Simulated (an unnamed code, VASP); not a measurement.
## SiO2 in VASP and in the unnamed code

Contents of INCAR:

```
SYSTEM = SiO2
PREC = Accurate
ENCUT = 520
EDIFF = 1E-7
ISMEAR = 0
SIGMA = 0.05
LREAL = .FALSE.
LASPH = .TRUE.
NELM = 60
ALGO = Normal
ISIF = 2
LWAVE = .FALSE.
LCHARG = .FALSE.
NBANDS = 25
```

Contents of KPOINTS:

```
regular mesh
0
G
  6 6 10
  0 0 0
```

POSCAR

```
SiO2
1.0
    4.2419402598      0.0000000000      0.0000000000
    0.0000000000      4.2419402598      0.0000000000
    0.0000000000      0.0000000000      2.7168970035
Si O
2 4
Direct
    0.5000000000      0.5000000000      0.5000000000
    0.0000000000      0.0000000000      0.0000000000
    0.6944252994      0.6944252994      0.0000000000
    0.1944252994      0.8055747006      0.5000000000
    0.3055747006      0.3055747006      0.0000000000
    0.8055747006      0.1944252994      0.5000000000
```

Input for the unnamed code:

```yaml
crystal:
  lattice:
    - [4.2419402598, 0.0, 0.0]
    - [0.0, 4.2419402598, 0.0]
    - [0.0, 0.0, 2.7168970035]
  atoms:
    - { symbol: Si, position: [0.5, 0.5, 0.5] }
    - { symbol: Si, position: [0.0, 0.0, 0.0] }
    - { symbol: O, position: [0.6944252994, 0.6944252994, 0.0] }
    - { symbol: O, position: [0.1944252994, 0.8055747006, 0.5] }
    - { symbol: O, position: [0.3055747006, 0.3055747006, 0.0] }
    - { symbol: O, position: [0.8055747006, 0.1944252994, 0.5] }
basis:
  ecutwfc: 520.0
kpoints:
  mp_grid: { grid: [6, 6, 10] }
hamiltonian:
  xc: lda
  pseudopotentials: { kind: paw, paw: { folder: soft_1 } }
scf:
  occupations: { method: gaussian, width: 0.05 }
output:
  forces: true
  stress: true
  eigenvalues: true
```

Alike in both runs: task single point; functional LDA; k mesh 6 × 6 × 10; occupations gaussian, width 0.05 eV; no spin polarisation.

```csv
,VASP,unnamed code
version,VASP 6.6.1,unnamed code
potentials or method,"VASP PAW LDA potentials, release 64 (Si, O), cutoff 520 eV","scalar-relativistic, plane waves, PAW"
valence electrons in the cell,32,32
```

```csv
,VASP,unnamed code,unnamed code less VASP
gap on the k mesh at the Fermi level (eV),4.72,4.72,+0.001
least direct gap on the mesh (eV),4.72,4.72,+0.001
pressure (GPa),-17.5,-18.4,-0.93
"traceless stress, the component that is largest in VASP (GPa)",-1.94,-2.51,-0.573
rms of the force components (eV/Å),0.163,0.178,+0.0149
```

LDA's correlation is that of Perdew and Zunger in VASP and of Perdew and Wang (1992) in the unnamed code. Atom by atom the forces differ by 0.015 eV/Å (rms over components).

Run times:

- unnamed code: 5 s of wall time on 2 threads of an Arm Neoverse N1, started by `dft run input.yaml --threads 2 --pin off --max-ram 4096MiB --backend cpu --events-out ev --progress --plain --runs-dir out`.

Each run was timed once on a shared host, so it is rough. A time includes anything else that the run computed. The unnamed code was a development build.
